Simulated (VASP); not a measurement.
Crystal: BeTe.

```
Be Te
1.0
     0.00000    2.99806    2.99806
     2.99806    0.00000    2.99806
     2.99806    2.99806    0.00000
Be Te
1 1
Direct
  0.00000 0.00000 0.00000
  0.25000 0.25000 0.25000
```

This cell differs from its parent crystal: strain +6.0%.

Program: VASP 6.6.1. Alike in all runs: task single point; potentials or basis VASP PAW PBE potentials, release 64 (Be, Te); no spin polarisation; cell as given; cutoff (eV) 520.

Task: Order these runs on this cell by their band gap on the k mesh, lowest first.
A. level HSE06; k mesh 6 × 6 × 6; smearing gaussian 0.01 eV; grid for exact exchange (PRECFOCK) Normal; share of exact exchange 0.25; screening parameter 0.2079 1/Å
B. level PBE; k mesh 8 × 8 × 8; smearing fermi-dirac 0.02 eV
C. level r2SCAN; k mesh 8 × 8 × 8; smearing gaussian 0.01 eV

Result: B (2.36 eV), C (2.73 eV), A (3.05 eV).

Caveats: the cell stands under tension; spin-orbit coupling is left out, which moves the levels of the heavy elements.

A k mesh can miss the band edges.

Wall times with 2 atoms in the input: PBE single point, 18 s; r2SCAN single point, 85 s; HSE06 single point, 17 min. They ran on one MPI rank of Intel Xeon Platinum 8259CL (Skylake/Cascade Lake). Launch command: `mpirun -np 1 vasp_std > vasp.out`. This isn't a like-for-like benchmark. The hosts were shared with other jobs.
